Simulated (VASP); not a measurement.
A run of VASP 6.6.1 is set up as follows.

Contents of INCAR:

```
PREC = Accurate
ENCUT = 500
EDIFF = 1E-7
ISMEAR = -1
SIGMA = 0.1
LREAL = False
LASPH = True
NELM = 120
ALGO = Normal
ISIF = 3
LWAVE = False
LCHARG = False
IBRION = 2
NSW = 60
EDIFFG = -0.005
PSTRESS = 810.0
GGA_COMPAT = False
NELMIN = 4
```

Contents of KPOINTS:

```
Automatic mesh
0
Gamma
  18 18 18
```

Contents of POSCAR:

```
Cl
1.0
   -1.4089160335      1.4089160335      1.4089160335
    1.4089160335     -1.4089160335      1.4089160335
    1.4089160335      1.4089160335     -1.4089160335
Cl
1
Direct
    0.0000000000      0.0000000000      0.0000000000
```

Potentials or basis: VASP PAW LDA potentials, release 64 (Cl).

Command:

```sh
$ cat potpaw_LDA.64/Cl/POTCAR > POTCAR
$ mpirun -np 1 vasp_std > vasp.out
```

(1) Predict the band gap on the k mesh.

(2) Estimate the space group after relaxing (to 0.1 Å).

(3) Predict the relaxed cell.

(4) Estimate the relaxed volume.

Answers

(1) zero (an odd number of electrons rules out a gap without spin polarisation).

(2) Im-3m (No. 229).

(3) a = 2.452 Å, b = 2.452 Å, c = 2.452 Å, α = 109.47°, β = 109.47°, γ = 109.47°.

(4) 11.35 Å³/atom.

Caveat: the cell is relaxed towards a set pressure, so the run minimises the enthalpy, not the energy; an odd number of electrons without spin polarisation forces a metal; a magnetic or distorted state may lie lower.

Run time: the LDA cell relaxation behind this took 27 s (wall time) on one MPI rank of Intel Xeon 8481C. The host was shared with other jobs, which can slow a run.
